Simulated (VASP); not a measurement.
# Ta (Im-3m) in VASP: single point with LDA

Aim: the single point of Ta with LDA.

Everything below comes from runs of VASP 6.6.1. Logs are shortened: lines on timing, memory, paths and dates and some standing lists are left out, and cuts for length are marked.

## Step 1: The cell of the first run

The structure is cubic, space group Im-3m (No. 229). Conventional cell: a = 3.246 Å, b = 3.246 Å, c = 3.246 Å, α = 90.00°, β = 90.00°, γ = 90.00°. Within 3.7 Å of Ta (site symmetry m-3m) lie 14 Ta at 2.81 to 3.25 Å.

## Step 2: Single point, LDA

File INCAR:

```
SYSTEM = Ta
ALGO     = Normal         ! electronic algorithm
EDIFF    = 1E-6           ! SCF threshold, eV
ENCUT    = 500            ! plane-wave cutoff, eV
GGA_COMPAT= .False.      
ISIF     = 2              ! what is computed and relaxed
ISMEAR   = 0              ! smearing method
LASPH    = .True.         ! aspherical terms in the spheres
LCHARG   = .False.        ! write CHGCAR
LREAL    = .False.        ! projectors in reciprocal space
LWAVE    = .False.        ! write WAVECAR
NBANDS   = 12             ! bands
NELM     = 120            ! most SCF steps
PREC     = Accurate       ! precision mode
SIGMA    = 0.1            ! smearing width, eV
```

File KPOINTS:

```
k-points
0
Gamma
  8 8 8
  0 0 0
```

File POSCAR:

```
Ta
1.0
   -1.6232058263      1.6232058263      1.6232058263
    1.6232058263     -1.6232058263      1.6232058263
    1.6232058263      1.6232058263     -1.6232058263
Ta
1
Direct
    0.0000000000      0.0000000000      0.0000000000
```

Potentials or basis: VASP PAW LDA potentials, release 64 (Ta_pv).

The run is started by

```bash
$ cat potpaw_LDA.64/Ta_pv/POTCAR > POTCAR
$ mpirun -np 1 vasp_std > vasp.out
```

OUTCAR:

```text
SYSTEM = Ta
   EDIFF = 1E-6
   ENCUT = 500
   ISIF = 2
   ISMEAR = 0
   LASPH = .True.
   LREAL = .False.
   NELM = 120
   PREC = Accurate

 ion  position               nearest neighbor table
   1  0.000  0.000  0.000-

  LATTYP: Found a body centered cubic cell.
 ALAT       =     3.2464116526

  Lattice vectors:

 A1 = (  -1.6232058263,   1.6232058263,   1.6232058263)
 A2 = (   1.6232058263,  -1.6232058263,   1.6232058263)
 A3 = (   1.6232058263,   1.6232058263,  -1.6232058263)

Analysis of symmetry for initial positions (statically):
=====================================================================
 Subroutine PRICEL returns:
 Original cell was already a primitive cell.

 Routine SETGRP: Setting up the symmetry group for a
 body centered cubic supercell.

 Subroutine GETGRP returns: Found 48 space group operations
 (whereof 48 operations were pure point group operations)
 out of a pool of 48 trial point group operations.

The static configuration has the point symmetry O_h .

Analysis of symmetry for dynamics (positions and initial velocities):
=====================================================================
 Subroutine PRICEL returns:
 Original cell was already a primitive cell.

 Routine SETGRP: Setting up the symmetry group for a
 body centered cubic supercell.

 Subroutine GETGRP returns: Found 48 space group operations
 (whereof 48 operations were pure point group operations)
 out of a pool of 48 trial point group operations.

The dynamic configuration has the point symmetry O_h .

 Subroutine INISYM returns: Found 48 space group operations
 (whereof 48 operations are pure point group operations),
 and found     1 'primitive' translations

----------------------------------------------------------------------------------------

                                     Primitive cell

  volume of cell :      17.1073

  direct lattice vectors                    reciprocal lattice vectors
    -1.623205826  1.623205826  1.623205826     0.000000000  0.308032408  0.308032408
     1.623205826 -1.623205826  1.623205826     0.308032408  0.000000000  0.308032408
     1.623205826  1.623205826 -1.623205826     0.308032408  0.308032408  0.000000000

  length of vectors
     2.811474962  2.811474962  2.811474962     0.435623610  0.435623610  0.435623610

  position of ions in fractional coordinates (direct lattice)
     0.000000000  0.000000000  0.000000000

  ion indices of the primitive-cell ions
   primitive index   ion index
                 1           1

----------------------------------------------------------------------------------------

 KPOINTS: k-points

Automatic generation of k-mesh.
 Grid dimensions read from file:
 generate k-points for:    8    8    8

 Generating k-lattice:

  Cartesian coordinates                     Fractional coordinates (reciprocal lattice)
     0.000000000  0.038504051  0.038504051     0.125000000  0.000000000  0.000000000
     0.038504051  0.000000000  0.038504051     0.000000000  0.125000000  0.000000000
     0.038504051  0.038504051  0.000000000     0.000000000  0.000000000  0.125000000

  Length of vectors
     0.054452951  0.054452951  0.054452951

  Shift w.r.t. Gamma in fractional coordinates (k-lattice)
     0.000000000  0.000000000  0.000000000

 Subroutine IBZKPT returns following result:
 ===========================================

 Found     29 irreducible k-points:

 Following reciprocal coordinates:
            Coordinates               Weight
  0.000000  0.000000  0.000000      1.000000
  0.125000  0.000000  0.000000     12.000000
  0.250000  0.000000  0.000000     12.000000
  0.375000  0.000000  0.000000     12.000000
  0.500000  0.000000  0.000000      6.000000
  0.125000  0.125000  0.000000     24.000000
[... 16 lines left out ...]
 -0.250000  0.250000  0.250000      6.000000
 -0.375000  0.375000  0.250000     24.000000
 [... further k-points ...]
   k-points           NKPTS =     29   k-points in BZ     NKDIM =     29   number of bands    NBANDS=     12
   number of dos      NEDOS =    301   number of ions     NIONS =      1
   total plane-waves  NPLWV =  13824
   dimension x,y,z NGX =    24 NGY =   24 NGZ =   24
   dimension x,y,z NGXF=    48 NGYF=   48 NGZF=   48
   ions per type =               1
   NGX,Y,Z   is equivalent  to a cutoff of  14.19, 14.19, 14.19 a.u.
   NGXF,Y,Z  is equivalent  to a cutoff of  28.38, 28.38, 28.38 a.u.
 SYSTEM =  Ta
   PREC   = accura    normal or accurate (medium, high low for compatibility)
   ISTART =      0    job   : 0-new  1-cont  2-samecut
   ICHARG =      2    charge: 1-file 2-atom 10-const
   ISPIN  =      1    spin polarized calculation?
   LNONCOLLINEAR =      F non collinear calculations
   LSORBIT =      F    spin-orbit coupling
   LASPH  =      T    aspherical Exc in radial PAW
   ENCUT  =  500.0 eV  36.75 Ry    6.06 a.u.   5.13  5.13  5.13*2*pi/ulx,y,z
   NELM   =    120;   NELMIN=  2; NELMDL= -5     # of ELM steps
   EDIFF  = 0.1E-05   stopping-criterion for ELM
   LREAL  =      F    real-space projection
   EDIFFG = 0.1E-04   stopping-criterion for IOM
   NSW    =      0    number of steps for IOM
   IBRION =     -1    ionic relax: 0-MD 1-quasi-New 2-CG
   NFREE  =      0    steps in history (QN), initial steepest desc. (CG)
   ISIF   =      2    stress and relaxation
   ISYM   =      2    0-nonsym 1-usesym 2-fastsym
   POTIM  = 0.5000    time-step for ionic-motion
   TEBEG  =    0.0;   TEEND  =   0.0 temperature during run
   PSTRESS=    0.0 pullay stress
   NELECT =      11.0000    total number of electrons
   NUPDOWN=      -1.0000    fix difference up-down
   EMIN   =  10.00;   EMAX   =-10.00  energy-range for DOS
   EFERMI =   0.00;   METHOD = LEGACY
   ISMEAR =     0;   SIGMA  =   0.10  broadening in eV -4-tet -1-fermi 0-gaus
   EFERMI_NEDOS =   21; number of points for ismear=-14 and -15
   IALGO  =     38    algorithm
   IMIX   =      4    mixing-type and parameters
     AMIX     =   0.40;   BMIX     =  1.00
     AMIX_MAG =   1.60;   BMIX_MAG =  1.00
  volume/ion in A,a.u.               =      17.11       115.45
  Fermi-wavevector in a.u.,A,eV,Ry     =   1.413011  2.670203 27.165384  1.996599
  Thomas-Fermi vector in A             =   2.534700
   LORBIT       =      0    0 simple, 1 ext, 2 COOP (PROOUT), +10 PAW based schemes
   GGA     = CA    functional components
   LHFCALC =     F    Hartree Fock is set to
   AEXX    =    0.0000 exact exchange contribution
   IVDW    =     0    specifies the selected vdW correction
   LEPSILON=     F    determine dielectric tensor
   LRPA    =     F    only Hartree local field effects (RPA)
 non-spin polarized calculation
 Gauss-broadening in eV      SIGMA  =   0.10
  energy-cutoff  :      500.00
  volume of cell :       17.11
 maximum number of plane-waves:       466
 NGX is ok and might be reduce to    24

 number of electron      10.9999999 magnetization

 Free energy of the ion-electron system (eV)
  ---------------------------------------------------
  ext. energy  EPLUGINS =         0.00000000
  ---------------------------------------------------
  free energy    TOTEN  =       -12.86726578 eV

  energy without entropy =      -12.86357232  energy(sigma->0) =      -12.86541905

 E-fermi :   5.7626     XC(G=0): -13.0587

 val. band max:        5.7062753598   @ k =   0.2500   0.0000   0.0000
 cond. band min:       5.7934489251   @ k =  -0.2500   0.2500   0.1250
 fundamental gap:      0.0871735653
 Fermi energy:         5.7626032270

 k-point     1 :       0.0000    0.0000    0.0000
  band No.  band energies     occupation
      1     -26.8586      2.00000
      2     -26.8586      2.00000
      3     -26.8586      2.00000
      4      -2.1992      2.00000
      5       6.5022      0.00000
      6       6.5022      0.00000
      7       6.5022      0.00000
      8       9.9490      0.00000
      9       9.9490      0.00000
     10      19.7021      0.00000
     11      21.1495      0.00000
     12      21.1495      0.00000

 k-point     2 :       0.1250    0.0000    0.0000
  band No.  band energies     occupation
      1     -27.0844      2.00000
      2     -26.9273      2.00000
      3     -26.8601      2.00000
      4      -1.4760      2.00000
      5       6.0534      0.00004
      6       6.3194      0.00000
      7       7.2303      0.00000
      8       9.3754      0.00000
      9       9.9618      0.00000
     10      19.7019      0.00000
     11      21.7334      0.00000
     12      22.4055      0.00000

 k-point     3 :       0.2500    0.0000    0.0000
  band No.  band energies     occupation
      1     -27.6005      2.00000
      2     -27.0899      2.00000
      3     -26.8640      2.00000
      4       0.1967      2.00000
      5       5.1355      2.00000
      6       5.7063      1.57431
      7       9.2926      0.00000
      8       9.3410      0.00000
      9      10.1481      0.00000
     10      19.6998      0.00000
     11      21.4863      0.00000
     12      23.4193      0.00000
[... 286 lines left out ...]
 k-point    23 :      -0.2500    0.2500    0.2500
  band No.  band energies     occupation
      1     -27.6298      2.00000
      2     -27.3407      2.00000
      3     -27.3407      2.00000
      4       2.1881      2.00000
      5       4.6990      2.00000
      6       7.1125      0.00000
      7       7.1125      0.00000
      8       9.1235      0.00000
      9      11.1222      0.00000
     10      19.6975      0.00000
     11      21.0594      0.00000
     12      26.3052      0.00000

 k-point    24 :      -0.3750    0.3750    0.2500
  band No.  band energies     occupation
      1     -27.9147      2.00000
      2     -27.5114      2.00000
      3     -27.3851      2.00000
      4       2.9303      2.00000
      5       3.6772      2.00000
      6       7.1184      0.00000
      7       7.8574      0.00000
      8      11.5288      0.00000
      9      11.7425      0.00000
     10      19.6918      0.00000
     11      20.6681      0.00000
     12      23.0808      0.00000

 [... further k-points ...]

------------------------ aborting loop because EDIFF is reached ----------------------------------------

  FORCE on cell =-STRESS in cart. coord.  units (eV):
  Direction    XX          YY          ZZ          XY          YZ          ZX
  --------------------------------------------------------------------------------------
  -------------------------------------------------------------------------------------
  Total        0.1198245      0.1198245      0.1198245      0.0000000     -0.0000000     -0.0000000
  in kB       11.2221293     11.2221293     11.2221293      0.0000000     -0.0000000     -0.0000000
  external PRESSURE =      11.2221293 kB  Pullay stress =       0.0000000 kB

 VOLUME and BASIS-vectors are now :
 -----------------------------------------------------------------------------
  energy-cutoff  :      500.00
  volume of cell :       17.11
      direct lattice vectors                 reciprocal lattice vectors
    -1.623205826  1.623205826  1.623205826     0.000000000  0.308032408  0.308032408
     1.623205826 -1.623205826  1.623205826     0.308032408  0.000000000  0.308032408
     1.623205826  1.623205826 -1.623205826     0.308032408  0.308032408  0.000000000

 POSITION                                       TOTAL-FORCE (eV/Angst)
 -----------------------------------------------------------------------------------
      0.00000      0.00000      0.00000         0.000000     -0.000000     -0.000000
 -----------------------------------------------------------------------------------
    total drift:                                0.000000      0.000000      0.000000

  FREE ENERGIE OF THE ION-ELECTRON SYSTEM (eV)
  ---------------------------------------------------
  free  energy   TOTEN  =       -12.8672657808 eV

  energy  without entropy=      -12.8635723222  energy(sigma->0) =      -12.86541905
```

Run time: 3 s. Hardware: 1 thread of Intel Xeon 8481C, shared host; peak memory 0.13 GiB.

Results:

```
Free energy            : -12.8673 eV
Pressure               : 1.1 GPa
Band gap on the k mesh : zero (an odd number of electrons rules out a gap without spin polarisation)
```

Caveat: spin-orbit coupling is left out, which moves the levels of the heavy elements.

The gap in the log of VASP goes by the Fermi energy; the results here count the filled bands.